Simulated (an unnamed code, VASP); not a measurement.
Given: the input of a run of VASP 6.6.1 on TaF3.

The input POSCAR:

```
TaF3
1.0
    3.9012000000      0.0000000000      0.0000000000
    0.0000000000      3.9012000000      0.0000000000
    0.0000000000      0.0000000000      3.9012000000
Ta F
1 3
Direct
    0.0000000000      0.0000000000      0.0000000000
    0.0000000000      0.0000000000      0.5000000000
    0.0000000000      0.5000000000      0.0000000000
    0.5000000000      0.0000000000      0.0000000000
```

File INCAR.step1:

```
PREC = Accurate ; ENCUT = 520
EDIFF = 1E-5 ; ISMEAR = -1
SIGMA = 0.05 ; LREAL = F
LASPH = T ; NELM = 60
ALGO = Normal ; ISIF = 2
LWAVE = T ; GGA = PE
NBANDS = 24
```

INCAR.step2

```
PREC = Accurate ; ENCUT = 520
EDIFF = 1E-7 ; ISMEAR = -1
SIGMA = 0.05 ; LREAL = F
LASPH = T ; NELM = 60
ALGO = Normal ; ISIF = 2
LWAVE = F ; LCHARG = T
GGA = PS ; LHFCALC = T
AEXX = 0.25 ; PRECFOCK = Normal
LELF = T ; LVHAR = T
ISTART = 1 ; NBANDS = 24
```

KPOINTS

```
regular mesh
0
Gamma
  4 4 4
```

Potentials or basis: VASP PAW PBE potentials, release 64 (Ta_pv, F).

Launch:

```sh
$ cat potpaw_PBE.64/Ta_pv/POTCAR potpaw_PBE.64/F/POTCAR > POTCAR
$ cp INCAR.step1 INCAR
$ mpirun -np 1 vasp_std > vasp.out
$ cp INCAR.step2 INCAR
$ mpirun -np 1 vasp_std > vasp.out
```

Question: Set up the same calculation for the unnamed code. Potentials there: unnamed-code PAW.

Answer: As run (the cutoff follows the program's own potentials):

Contents of input:

```
crystal:
  lattice:
    - [3.9012, 0.0, 0.0]
    - [0.0, 3.9012, 0.0]
    - [0.0, 0.0, 3.9012]
  atoms:
    - { symbol: Ta, position: [0.0, 0.0, 0.0] }
    - { symbol: F, position: [0.0, 0.0, 0.5] }
    - { symbol: F, position: [0.0, 0.5, 0.0] }
    - { symbol: F, position: [0.5, 0.0, 0.0] }
hamiltonian:
  xc: { exchange: pbesol, correlation: pbesol, exx: { coeff: 0.25 } }
  pseudopotentials: { kind: paw }
kpoints:
  mp_grid: { grid: [4, 4, 4] }
scf:
  occupations: { method: fermi_dirac, width: 0.05 }
output:
  forces: true
  stress: true
  eigenvalues: true
```

Both were run:

|  | VASP | unnamed code | unnamed code less VASP |
| --- | --- | --- | --- |
| gap on the k mesh at the Fermi level (eV) | none | none | - |
| pressure (GPa) | 18.5 | 18.5 | -0.05 |

VASP's potentials were made for PBE, not for PBEsol-based global hybrid. A gap of «none» marks a metal or a gap that the smearing closes. With one functional, cell and mesh, what is left measures potentials, basis and numerics. VASP's potentials hold 32 valence electrons a cell and the unnamed code's 34, so a difference there can come from the potentials and not from the codes.

The k mesh is coarse, so the values compare programs but aren't converged. Neither program's run includes spin-orbit coupling.

Time and hardware:

|  | VASP | unnamed code |
| --- | --- | --- |
| wall time | not given | 11 s |
| run on | 1 core | 2 threads |
| processor | Intel Xeon 8259CL | AMD EPYC 7R13 (Zen 3) |
| GPUs | none | 1 NVIDIA H100 GPU |
| launch command | `mpirun -np 1 vasp_std > vasp.out` | not recorded |

Each time is that of a single run on a shared host, so it is rough. A run may also have computed things that aren't shown. The unnamed code was a development build. These times show the scale of the cost.
